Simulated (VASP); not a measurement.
**ZnSe: single point with PBE-based screened hybrid with 75 % exact exchange**

ZnSe:

```
Zn Se
1.0
     3.32515    0.00000    0.00000
     0.00000    3.32515    0.00000
     0.00000    0.00000    3.32515
Zn Se
1 1
Direct
  0.00000 0.00000 0.00000
  0.50000 0.50000 0.50000
```

| Quantity | Value |
| --- | --- |
| Program | VASP 6.6.1 |
| Task | single point |
| Functional | PBE-based screened hybrid with 75 % exact exchange |
| Potentials or basis | VASP PAW PBE potentials, release 64 (Zn, Se) |
| Cutoff | 400 eV |
| k mesh | 4 × 4 × 4 |
| Occupations | fermi-dirac, width 0.02 eV |
| Spin | no spin polarisation |

The pressure is -1.9 GPa and the band gap on the k mesh is zero (bands 9 and 10 overlap by 0.79 eV).

Levels at points of the mesh, in eV from the Fermi level:
```csv
k point,band 7,band 8,band 9,band 10,band 11,band 12
"(0.00, 0.00, 0.00)",-2.17,-2.17,-2.17,0.18,6.79,6.79
"(0.50, 0.00, 0.00)",-9.47,-0.39,-0.39,4.70,6.68,8.27
"(0.50, 0.50, 0.00)",-7.10,-7.10,-1.77,0.45,10.14,10.14
"(0.50, 0.50, 0.50)",-4.45,-4.45,-4.45,1.61,1.61,1.61
```

Run time: 5.4 min on 1 thread of Intel Xeon 8259CL, with other jobs on the host, peak memory 0.25 GiB.

Caveat: the k points lie up to 0.47 Å⁻¹ apart, too coarse for converged energies and pressures of a metal; the structure was generated, so it needn't be the stable form of ZnSe; the PAW data sets were made with another functional, which shifts forces and pressure a little.
